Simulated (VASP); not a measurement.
Input of a VASP 6.6.1 run:

File INCAR:

```
SYSTEM = InP
  PREC = Accurate
  ENCUT = 520
  EDIFF = 1E-6
  ISMEAR = -1
  SIGMA = 0.02
  LREAL = .False.
  LASPH = .True.
  NELM = 60
  ALGO = Normal
  ISIF = 2
  LWAVE = .False.
  LCHARG = .False.
  GGA = PE
  NBANDS = 16
```

The input KPOINTS:

```
Automatic mesh
0
Gamma
  8 8 8
  0 0 0
```

The input POSCAR:

```
InP
1.0
    0.0626561245      2.9573680066      2.9573680066
    2.9573680066      0.0626561245      2.9573680066
    2.9573680066      2.9573680066      0.0626561245
In P
1 1
Direct
    0.0018189870      0.0018189870      0.0018189870
    0.2481810130      0.2481810130      0.2481810130
```

Potentials or basis: VASP PAW PBE potentials, release 64 (In_d, P).

Run with:

```console
$ cat potpaw_PBE.64/In_d/POTCAR potpaw_PBE.64/P/POTCAR > POTCAR
$ mpirun -np 1 vasp_std > vasp.out
```

Question: Estimate the band gap on the k mesh.

Answer: 0.64 eV, direct.

Question: Estimate the pressure.

Answer: 3.6 GPa.

Question: Estimate the largest force.

Answer: 0.009 eV/Å.

Stress tensor (GPa, compression positive):
```
 3.62 -0.96 -0.96
-0.96  3.62 -0.96
-0.96 -0.96  3.62
```

Caveat: the cell differs from its parent crystal (epitaxial 111 strain -2.0%); spin-orbit coupling is left out, which moves the levels of the heavy elements.

The PBE single point behind this (2 atoms in its input) took 54 s of wall time on one MPI rank of Intel Xeon 8259CL. The host was shared with other jobs, which can slow a run.
